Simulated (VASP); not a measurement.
In2Au: vibrations by perturbation theory with LDA

Crystal: In2Au.

```
CELL_PARAMETERS angstrom
0.00000 3.23417 3.23417
3.23417 0.00000 3.23417
3.23417 3.23417 0.00000
ATOMIC_POSITIONS crystal
In 0.25000 0.25000 0.25000
In 0.75000 0.75000 0.75000
Au 0.00000 0.00000 0.00000
```

```json
{
 "Program": "VASP 6.6.1",
 "Task": "vibrations by perturbation theory",
 "Functional": "LDA",
 "Potentials or basis": "VASP PAW LDA potentials, release 64 (In_d, Au)",
 "Cutoff": "520 eV",
 "k mesh": "12 × 12 × 12",
 "Occupations": "fermi-dirac, width 0.15 eV",
 "Spin": "no spin polarisation",
 "Dipole correction": "no",
 "Further INCAR settings": "ALGO = Normal; EDIFF = 1e-08; IBRION = 8; NSW = 1"
}
```

The highest phonon frequency at Γ is 127 cm⁻¹.

Phonon frequencies in cm⁻¹ (negative: imaginary):
| q point | frequencies |
| --- | --- |
| (0.000, 0.000, 0.000) | 0 0 0 121 121 121 127 127 127 |

It took 11 min on 1 thread of Intel(R) Xeon(R) Platinum 8559C (Emerald Rapids), with other jobs on the host, peak memory 0.89 GiB.
